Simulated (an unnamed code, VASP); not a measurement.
**Two plane-wave programs on TePb**

The input INCAR:

```
SYSTEM = TePb
  PREC = Accurate
  ENCUT = 500
  EDIFF = 1E-7
  ISMEAR = 0
  SIGMA = 0.02
  LREAL = .False.
  LASPH = .True.
  NELM = 120
  ALGO = Normal
  ISIF = 3
  LWAVE = .False.
  LCHARG = .False.
  IBRION = 2
  NSW = 100
  EDIFFG = -0.002
  GGA_COMPAT = .False.
  NELMIN = 4
```

The input KPOINTS:

```
regular mesh
0
Gamma
  8 8 8
  0 0 0
```

The input POSCAR:

```
TePb
1.0
    0.0000000000      3.2270500000      3.2270500000
    3.2270500000      0.0000000000      3.2270500000
    3.2270500000      3.2270500000      0.0000000000
Te Pb
1 1
Direct
    0.5000000000      0.5000000000      0.5000000000
    0.0000000000      0.0000000000      0.0000000000
```

Input for the unnamed code:

```yaml
crystal:
  lattice:
    - [0.0, 3.22705, 3.22705]
    - [3.22705, 0.0, 3.22705]
    - [3.22705, 3.22705, 0.0]
  atoms:
    - { symbol: Te, position: [0.5, 0.5, 0.5] }
    - { symbol: Pb, position: [0.0, 0.0, 0.0] }
basis:
  ecutwfc: 420
kpoints:
  mp_grid: { grid: [8, 8, 8] }
hamiltonian:
  xc: lda
  pseudopotentials: { kind: paw, paw: { folder: soft_1 } }
scf:
  occupations: { method: gaussian, width: 0.02 }
output:
  forces: true
  stress: true
  eigenvalues: true
relax:
  adjacent_minimum: "off"
  f_tol: 0.002
  max_steps: 80
  cell: { stress_tol: 0.02 }
```

Alike in both runs: task relaxation of cell and atoms; functional LDA; k mesh 8 × 8 × 8; occupations gaussian, width 0.02 eV; no spin polarisation.

```csv
,VASP,unnamed code
version,VASP 6.6.1,unnamed code
potentials or method,"VASP PAW LDA potentials, release 64 (Te, Pb_d), cutoff 500 eV","scalar-relativistic, plane waves, PAW"
valence electrons in the cell,20,30
```

|  | VASP | unnamed code | unnamed code less VASP |
| --- | --- | --- | --- |
| gap on the k mesh at the Fermi level, each at its own relaxed structure (eV) | 0.56 | 0.58 | +0.018 |
| relaxed volume (Å³/atom) | 32.53 | 32.48 | -0.051 |
| relaxed cell length with the largest relative difference (Å) | 4.514 | 4.512 | -0.0024 |

LDA's correlation is that of Perdew and Zunger in VASP and of Perdew and Wang (1992) in the unnamed code. VASP's potentials hold 20 valence electrons a cell and the unnamed code's 30, so a difference there can come from the potentials and not from the codes.

Neither program's run includes spin-orbit coupling.

Run times:

|  | unnamed code | VASP |
| --- | --- | --- |
| wall time | 6.7 s | not given |
| run on | 2 threads | 1 core |
| processor | Arm Neoverse V1 | Intel Xeon 6975P-C |
| launch command | `dft run input.yaml --threads 2 --pin off --max-ram 5120MiB --backend cpu --events-out ev --progress --plain --runs-dir out` | `mpirun -np 1 vasp_std > vasp.out` |

Each run was timed once on a host shared with other jobs, which can slow it. The unnamed code's time covers its whole relaxation, of 5 steps. The unnamed code was a development build. These times show the scale of the cost.
